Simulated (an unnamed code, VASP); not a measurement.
## Mn2AlCu3: VASP beside the unnamed code

```
Mn Al Cu
1.0
     4.73173    0.00000    0.00000
    -2.36587    4.09780    0.00000
     0.00000    0.00000    7.55622
Mn Al Cu
2 1 3
Direct
  0.00000 0.00000 0.66379
  0.00000 0.00000 0.33621
  0.00000 0.00000 0.00000
  0.50000 0.00000 0.50000
  0.00000 0.50000 0.50000
  0.50000 0.50000 0.50000
```

Alike in both runs: functional PBE; k mesh 12 × 12 × 6; occupations gaussian, width 0.1 eV; collinear spin.

The unnamed code relaxed the structure, and its values are those at the end. VASP's run is a single point on that final structure, the one shown.

```csv
,VASP,unnamed code
version,VASP 6.6.1,unnamed code
potentials or method,"VASP PAW PBE potentials, release 64 (Mn_pv, Al, Cu)","scalar-relativistic, plane waves, PAW"
plane-wave cutoff (eV),520,420
valence electrons in the cell,62,90
```

|  | VASP | unnamed code | unnamed code less VASP |
| --- | --- | --- | --- |
| gap on the k mesh at the Fermi level (eV) | none | none | - |
| pressure (GPa) | 0.1 | 0.0 | -0.14 |
| rms of the force components (eV/Å) | 0.005 | 0.000 | -0.0051 |
| net moment per atom (μB) | 1.29 | 1.29 | +0.003 |
| size of the moment on the site where the two differ most (μB) | 3.69 | 3.58 | -0.106 |

Site moments also hang on the region over which each program counts them. A gap of «none» marks a metal or a gap that the smearing closes. VASP's potentials hold 62 valence electrons a cell and the unnamed code's 90, so a difference there can come from the potentials and not from the codes.

Cost of the runs:

|  | VASP | unnamed code |
| --- | --- | --- |
| wall time | not given | 8.2 min |
| run on | 4 cores (one MPI rank each) | 1 thread |
| processor | Intel Xeon 6975P-C (Granite Rapids) | Arm Neoverse V1 |
| launch command | `mpirun -np 4 vasp_std > vasp.out` | `dft run input.yaml --threads 1 --pin off --max-ram 2560MiB --backend cpu --events-out ev --progress --plain --runs-dir out` |

Each time is that of a single run on a host shared with other jobs, which can slow it. The unnamed code's time covers its whole relaxation, of 4 steps. The unnamed code was a development build.
